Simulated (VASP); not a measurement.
A run of VASP 6.6.1 is set up as follows.

Contents of INCAR:

```
ALGO = Normal ; DIPOL = 0.5 0.5 0.330
EDIFF = 1E-6 ; ENCUT = 520
GGA = PE ; IDIPOL = 3
ISIF = 2 ; ISMEAR = 0
ISPIN = 2 ; LASPH = T
LCHARG = T ; LDIPOL = T
LELF = T ; LORBIT = 11
LREAL = F ; LVACPOTAV = T
LVHAR = T ; LWAVE = F
MAGMOM = 0 0 0 0 0 0 2 ; NBANDS = 42
NELM = 150 ; PREC = Accurate
SIGMA = 0.05
```

Contents of KPOINTS:

```
k-points
0
Gamma
  7 5 1
```

POSCAR

```
Ga3As3C
1.0
    4.0629609257      0.0000000000      0.0000000000
    0.0000000000      5.7458944445      0.0000000000
    0.0000000000      0.0000000000     19.8924422580
Ga As C
3 3 1
Direct
    0.5000000000      0.5000000000      0.2010813930
    0.0000000000      0.0635978709      0.3146195193
    0.5000000000      0.4877934284      0.3796180935
    0.0000000000      0.2500000000      0.2010813930
    0.5000000000      0.8095619862      0.2945554352
    0.0000000000      0.2894090607      0.4218909950
    0.0000000000      0.4560757273      0.4997342107
```

Potentials or basis: VASP PAW PBE potentials, release 64 (Ga_d, As, C).

The run is started by

```sh
$ cat potpaw_PBE.64/Ga_d/POTCAR potpaw_PBE.64/As/POTCAR potpaw_PBE.64/C/POTCAR > POTCAR
$ mpirun -np 1 vasp_std > vasp.out
```

Task: Estimate the site moments.

Result: Ga +0.01, +0.00, +0.02; As +0.00, +0.01, -0.01; C +0.08 μB.

Task: What does it give for the net moment?

Result: 0.22 μB per cell.

Forces in eV/Å, atoms in the order of the input:
```
Ga   0.000 -0.370  0.644
Ga   0.000 -0.459 -0.767
Ga   0.000  0.173 -0.432
As   0.000  0.395 -0.424
As   0.000  0.326  0.525
As   0.000 -0.424  0.311
C    0.000  0.359  0.143
```

Timing: the PBE single point behind this (7 atoms in its input) took 35 min (wall time) on one MPI rank of virtual AMD Turin. The host was shared with other jobs.
